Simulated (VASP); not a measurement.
A run of VASP 6.6.1 is set up as follows.

Contents of INCAR:

```
ALGO     = Normal         # electronic algorithm
EDIFF    = 1E-7           # SCF threshold, eV
ENCUT    = 520            # plane-wave cutoff, eV
GGA      = RE             # functional
ISIF     = 2              # what is computed and relaxed
ISMEAR   = 0              # smearing method
ISPIN    = 2              # spin polarisation
IVDW     = 13             # dispersion correction
LASPH    = T              # aspherical terms in the spheres
LCHARG   = F              # write CHGCAR
LDAU     = T              # DFT+U
LDAUJ    = 0 0          
LDAUL    = 2 -1           # shell
LDAUPRINT= 1            
LDAUTYPE = 2            
LDAUU    = 3.3 0          # U, eV
LMAXMIX  = 4              # l up to which the mixer works
LORBIT   = 11             # projections on sites
LREAL    = F              # projectors in reciprocal space
LWAVE    = F              # write WAVECAR
MAGMOM   = 2.86 0         # initial moments
NBANDS   = 18             # bands
NELM     = 150            # most SCF steps
PREC     = Accurate       # precision mode
SIGMA    = 0.05           # smearing width, eV
```

KPOINTS

```
k-points
0
Gamma
  10 10 10
```

File POSCAR:

```
CoO
1.0
   -1.5085856023      1.5096864681      2.1325830990
    1.4818132539     -1.5096864681      2.1134241447
    1.5085856023      1.5096864681     -2.1325830990
Co O
1 1
Direct
    0.0000000000      0.0000000000      0.0000000000
    0.5000000000      0.5000000000      0.0000000000
```

Potentials or basis: VASP PAW PBE potentials, release 64 (Co, O).

Launch:

```bash
$ cat potpaw_PBE.64/Co/POTCAR potpaw_PBE.64/O/POTCAR > POTCAR
$ mpirun -np 1 vasp_std > vasp.out
```

Task: Estimate the dispersion energy per atom.

Result: -0.535 eV.

Task: Predict the site moments.

Result: Co +2.74; O +0.25 μB.

Task: What does it give for the net moment?

Result: 3.00 μB per cell.

Task: What does it give for the pressure?

Result: -1.0 GPa.

Eigenvalues of the final occupation matrices:
| site | spin | trace | eigenvalues |
| --- | --- | --- | --- |
| site 1 d | 1 | 4.93 | 0.97 0.97 0.97 1.01 1.01 |
| site 1 d | 2 | 2.23 | 0.12 0.14 0.50 0.51 0.96 |

Caveat: the stress differs along the axes, from -5 to 2 GPa; the PAW data sets were made with another functional, which shifts forces and pressure a little; a cell with one magnetic atom can't hold antiferromagnetic order, which such compounds often take. The state reached can hang on the start; a lower one may exist.

Cost: the revPBE+D4+U single point behind this (2 atoms in its input) took 5 min of wall time on one MPI rank of Intel Xeon Platinum 8488C (Sapphire Rapids). The host was shared with other jobs.
